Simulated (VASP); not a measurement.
# TaO3 in VASP: further runs, part 2 of 2

VASP 6.6.1. Earlier steps stand in the parts before.

## (3) Single point, PBE+D3(BJ), collinear spin

Input file INCAR:

```
SYSTEM = TaO3
PREC = Accurate
ENCUT = 520
EDIFF = 1E-6
ISMEAR = 0
SIGMA = 0.1
LREAL = .False.
LASPH = .True.
NELM = 200
ALGO = Normal
ISIF = 2
LWAVE = .False.
LCHARG = .False.
ISPIN = 2
MAGMOM = 0 0 0 2
LORBIT = 11
LMAXMIX = 4
LDIPOL = .True.
IDIPOL = 3
DIPOL = 0.5 0.5 0.321
GGA = PE
IVDW = 12
NBANDS = 26
GGA_COMPAT = .False.
NELMDL = -8
```

Input file KPOINTS:

```
Automatic mesh
0
Gamma
  9 9 1
  0 0 0
```

Input file POSCAR:

```
TaO3
1.0
    3.0290624782      0.0000000000      0.0000000000
   -1.5145312391      2.6232450558      0.0000000000
    0.0000000000      0.0000000000     19.2535936247
Ta O
1 3
Direct
    0.0000000000      0.0000000000      0.2662773980
    0.3333333333      0.6666666667      0.3248013720
    0.6666666667      0.3333333333      0.2077534240
    0.7777777778      0.2222222222      0.4842521249
```

Potentials or basis: VASP PAW PBE potentials, release 64 (Ta_pv, O).

The run is started by

```sh
> cat potpaw_PBE.64/Ta_pv/POTCAR potpaw_PBE.64/O/POTCAR > POTCAR
> mpirun -np 1 vasp_std > vasp.out
```

OUTCAR:

```text
SYSTEM = TaO3
   PREC = Accurate
   ENCUT = 520
   EDIFF = 1E-6
   ISMEAR = 0
   LREAL = .False.
   LASPH = .True.
   NELM = 200
   ISIF = 2
   ISPIN = 2
   LORBIT = 11
   GGA = PE
   IVDW = 12
   NELMDL = -8
 IVDW          = 12

 ion  position               nearest neighbor table
   1  0.000  0.000  0.266-   3 2.08   2 2.08   3 2.08   2 2.08   3 2.08   2 2.08
   2  0.333  0.667  0.325-   1 2.08   1 2.08   1 2.08
   3  0.667  0.333  0.208-   1 2.08   1 2.08   1 2.08
   4  0.778  0.222  0.484-

  LATTYP: Found a hexagonal cell.
 ALAT       =     3.0290624782
 C/A-ratio  =     6.3562880473

  Lattice vectors:

 A1 = (   3.0290624782,   0.0000000000,   0.0000000000)
 A2 = (  -1.5145312391,   2.6232450558,   0.0000000000)
 A3 = (   0.0000000000,   0.0000000000,  19.2535936247)

Analysis of symmetry for initial positions (statically):
=====================================================================
 Subroutine PRICEL returns:
 Original cell was already a primitive cell.

 Routine SETGRP: Setting up the symmetry group for a
 hexagonal supercell.

 Subroutine GETGRP returns: Found  2 space group operations
 (whereof  2 operations were pure point group operations)
 out of a pool of 24 trial point group operations.

The static configuration has the point symmetry C_1h.

Analysis of symmetry for dynamics (positions and initial velocities):
=====================================================================
 Subroutine PRICEL returns:
 Original cell was already a primitive cell.

 Routine SETGRP: Setting up the symmetry group for a
 hexagonal supercell.

 Subroutine GETGRP returns: Found  2 space group operations
 (whereof  2 operations were pure point group operations)
 out of a pool of 24 trial point group operations.

The dynamic configuration has the point symmetry C_1h.

Analysis of structural, dynamic, and magnetic symmetry:
=====================================================================
 Subroutine PRICEL returns:
 Original cell was already a primitive cell.
[... 169 lines left out ...]

 spin component 1

 k-point     1 :       0.0000    0.0000    0.0000
  band No.  band energies     occupation
      1     -39.6359      1.00000
      2     -39.3290      1.00000
      3     -39.3289      1.00000
      4     -24.2146      1.00000
      5     -22.4416      1.00000
      6     -21.3725      1.00000
[... 685 lines left out ...]
     25       8.2232      0.00000
     26       8.5672      0.00000

 [... further k-points ...]

 spin component 2

 k-point     1 :       0.0000    0.0000    0.0000
  band No.  band energies     occupation
      1     -39.6456      1.00000
      2     -39.3416      1.00000
      3     -39.3415      1.00000
      4     -24.2174      1.00000
      5     -22.4424      1.00000
      6     -18.1228      1.00000
[... 685 lines left out ...]
     25       8.2900      0.00000
     26       8.6220      0.00000

 [... further k-points ...]

------------------------ aborting loop because EDIFF is reached ----------------------------------------

 vacuum level on the upper side and lower side of the slab       (xc-potential included)         1.010        -1.113

 Edisp (eV)   -0.48073

 E8    (eV) :    -0.2052

  FORCE on cell =-STRESS in cart. coord.  units (eV):
  Direction    XX          YY          ZZ          XY          YZ          ZX
  --------------------------------------------------------------------------------------
  -------------------------------------------------------------------------------------
  Total      -0.80121    -0.80713    -0.48387    -0.00512    -0.00023     0.00039
  in kB      -8.39071    -8.45268    -5.06736    -0.05367    -0.00242     0.00404
  external pressure =       -7.30 kB  Pullay stress =        0.00 kB

 VOLUME and BASIS-vectors are now :
 -----------------------------------------------------------------------------
  energy-cutoff  :      520.00
  volume of cell :      152.99
      direct lattice vectors                 reciprocal lattice vectors
     3.029062478  0.000000000  0.000000000     0.330135151  0.190603619  0.000000000
    -1.514531239  2.623245056  0.000000000     0.000000000  0.381207237  0.000000000
     0.000000000  0.000000000 19.253593625     0.000000000  0.000000000  0.051938356

 POSITION                                       TOTAL-FORCE (eV/Angst)
 -----------------------------------------------------------------------------------
      0.00000      0.00000      5.12680         0.003284     -0.001896      0.335033
     -0.00000      1.74883      6.25359        -0.000947      0.000547     -0.209889
      1.51453      0.87442      4.00000        -0.002084      0.001203     -0.066280
      2.01937      0.58294      9.32359        -0.000253      0.000146     -0.058863
 -----------------------------------------------------------------------------------
    total drift:                                0.000051     -0.000029     -0.000799

  FREE ENERGIE OF THE ION-ELECTRON SYSTEM (eV)
  ---------------------------------------------------
  free  energy   TOTEN  =       -31.3082802982 eV

  energy  without entropy=      -31.2919629829  energy(sigma->0) =      -31.30012164

 vacuum level on the upper side and lower side of the slab         4.107         2.082

 total charge

# of ion       s       p       d       tot
------------------------------------------
    1        0.313   6.274   2.234   8.821
    2        1.577   3.444   0.000   5.021
    3        1.574   3.456   0.000   5.030
    4        1.627   2.914   0.000   4.540
--------------------------------------------------
tot          5.090  16.088   2.234  23.413

 magnetization (x)

# of ion       s       p       d       tot
------------------------------------------
    1       -0.000  -0.000  -0.017  -0.017
    2        0.000   0.001   0.000   0.001
    3       -0.000  -0.002   0.000  -0.002
    4        0.016   1.559   0.000   1.575
--------------------------------------------------
tot          0.015   1.558  -0.017   1.557
```

Wall time 11 min (1 thread of Oxide Virtual Turin-like, shared host); peak memory 0.39 GiB.

What came out:

```yaml
Free_energy: -31.3083 eV
Largest_force: 0.335 eV/Å
Net_moment: 1.93 μB per cell
Site_moments: Ta -0.02; O +0.00, -0.00, +1.57 μB
Valence_electrons_inside_the_program's_atomic_spheres: Ta 8.82; O 5.02, 5.03, 4.54
Dispersion_energy_per_atom: -0.120 eV
```

Forces on the atoms (eV/Å):
```
Ta   0.003 -0.002  0.335
O   -0.001  0.001 -0.210
O   -0.002  0.001 -0.066
O    0.000  0.000 -0.059
```

Caveat: spin-orbit coupling is left out, which moves the levels of the heavy elements.

## (4) Single point, PBE+D3(BJ), collinear spin

Input file INCAR:

```
  ALGO = Normal
  DIPOL = 0.5 0.5 0.291
  EDIFF = 1E-6
  ENCUT = 520
  GGA = PE
  GGA_COMPAT = False
  IDIPOL = 3
  ISIF = 2
  ISMEAR = 0
  ISPIN = 2
  IVDW = 12
  LASPH = True
  LCHARG = True
  LDIPOL = True
  LELF = True
  LMAXMIX = 4
  LORBIT = 11
  LREAL = False
  LVACPOTAV = True
  LVHAR = True
  LWAVE = False
  MAGMOM = 0 0 0 2
  NBANDS = 26
  NELM = 200
  NELMDL = -8
  PREC = Accurate
  SIGMA = 0.1
```

Input file KPOINTS:

```
k-points
0
Gamma
  9 9 1
```

Changes to POSCAR since step 3:

```diff
@@ -11,2 +11,2 @@
     0.6666666667      0.3333333333      0.2077534240
-    0.7777777778      0.2222222222      0.4842521249
+    0.8888888889      0.1111111111      0.3632357554
```

The run is started by

```sh
> cat potpaw_PBE.64/Ta_pv/POTCAR potpaw_PBE.64/O/POTCAR > POTCAR
> mpirun -np 1 vasp_std > vasp.out
```

Run time: 8.3 min. Hardware: 1 thread of Oxide Virtual Turin-like, shared host; peak memory 0.39 GiB.

Results (log left out):

- Free energy: -30.8609 eV
- Largest force: 2.423 eV/Å
- Net moment: 0.39 μB per cell
- Site moments: Ta +0.11; O +0.03, +0.02, +0.16 μB
- Valence electrons inside the program's atomic spheres: Ta 9.01; O 5.00, 5.04, 4.86
- Dispersion energy per atom: -0.139 eV

Forces on the atoms (eV/Å):
```
Ta   0.955 -0.551  0.865
O   -0.874  0.504 -2.203
O   -0.524  0.303  0.223
O    0.443 -0.256  1.115
```

Levels at points of the mesh, in eV from the Fermi level:
Spin up:
```
           k point  band 13  band 14  band 15  band 16  band 17  band 18
(0.00, 0.00, 0.00)    -4.00    -2.49    -0.74     0.95     1.70     2.92
```
Spin down:
```
           k point  band 10  band 11  band 12  band 13  band 14  band 15  band 16  band 17  band 18  band 19
(0.00, 0.00, 0.00)    -5.28    -4.63    -4.21    -3.89    -2.34    -0.45     1.07     2.05     3.03     4.24
```

Caveat: a moment this small can come from the mesh or the smearing; spin-orbit coupling is left out, which moves the levels of the heavy elements.

## (5) The runs side by side

```tsv
cell	gap on the mesh (eV)	moment (μB)	largest force (eV/Å)
as given, atomic positions A	none	1.75	1.25
as given, atomic positions B	none	1.93	0.34
as given, atomic positions C	none	0.39	2.42
```

Alike in all rows: task single point; level PBE+D3(BJ); potentials or basis VASP PAW PBE potentials, release 64 (Ta_pv, O); spin collinear; k mesh 9 × 9 × 1; cutoff (eV) 520; smearing gaussian 0.1 eV.

Caveats: spin-orbit coupling is left out, which moves the levels of the heavy elements; a moment this small can come from the mesh or the smearing (at least some runs).

Absolute energies hang on the potentials; compare differences alone.
